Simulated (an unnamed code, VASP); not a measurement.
## In: VASP beside the unnamed code

```
CELL_PARAMETERS angstrom
0.00000 2.20342 5.62560
2.20289 0.00000 5.62560
2.20289 2.20342 0.00000
ATOMIC_POSITIONS crystal
In 0.86352 0.86352 0.13648
In 0.13648 0.13648 0.86352
```

Alike in both runs: functional r2SCAN; k mesh 18 × 18 × 18; occupations gaussian, width 0.1 eV; no spin polarisation.

The unnamed code relaxed the structure, and its values are those at the end. VASP's run is a single point on that final structure, the one shown.

```csv
,VASP,unnamed code
version,VASP 6.6.1,unnamed code
potentials or method,"VASP PAW PBE potentials, release 64 (In_d)","scalar-relativistic, plane waves, PAW"
plane-wave cutoff (eV),520,500
valence electrons in the cell,26,26
```

|  | VASP | unnamed code | unnamed code less VASP |
| --- | --- | --- | --- |
| gap on the k mesh at the Fermi level (eV) | none | none | - |
| pressure (GPa) | 0.0 | 0.0 | -0.02 |
| rms of the force components (eV/Å) | 0.003 | 0.000 | -0.0029 |

VASP's potentials were made for PBE, not for r2SCAN. A gap of «none» marks a metal or a gap that the smearing closes.
